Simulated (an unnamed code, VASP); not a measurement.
Two plane-wave programs on Si

```
Si
1.0
     2.67537    0.00000    0.00000
    -1.33768    2.31693    0.00000
     0.00000    0.00000    8.88703
Si
4
Direct
  0.00000 0.00000 0.00000
  0.00000 0.00000 0.50000
  0.33333 0.66667 0.25000
  0.66667 0.33333 0.75000
```

Alike in both runs: functional r2SCAN; k mesh 13 × 13 × 4; occupations fermi-dirac, width 0.1 eV; no spin polarisation.

The unnamed code relaxed the structure, and its values are those at the end. VASP's run is a single point on that final structure, the one shown.

```csv
,VASP,unnamed code
version,VASP 6.6.1,unnamed code
potentials or method,"VASP PAW PBE potentials, release 64 (Si)","plane waves (500 eV) with PAW, scalar-relativistic"
plane-wave cutoff (eV),520,500
valence electrons in the cell,16,16
```

```csv
,VASP,unnamed code,unnamed code less VASP
pressure (GPa),0.0,0.0,-0.04
```

VASP's potentials were made for PBE, not for r2SCAN.

Cost of the runs:

|  | unnamed code | VASP |
| --- | --- | --- |
| wall time | 50 s | not given |
| run on | 1 thread | 1 core |
| processor | Intel Xeon Platinum 8259CL (Skylake/Cascade Lake) | Intel Xeon Platinum 8488C (Sapphire Rapids) |
| launch command | `dft run input.yaml --threads 1 --pin off --max-ram 3584MiB --backend cpu --events-out ev --progress --plain --runs-dir out` | `mpirun -np 1 vasp_std > vasp.out` |

Each time is that of a single run on a host shared with other jobs, which can slow it. The unnamed code's time covers its whole relaxation, of 5 steps. The unnamed code was a development build.
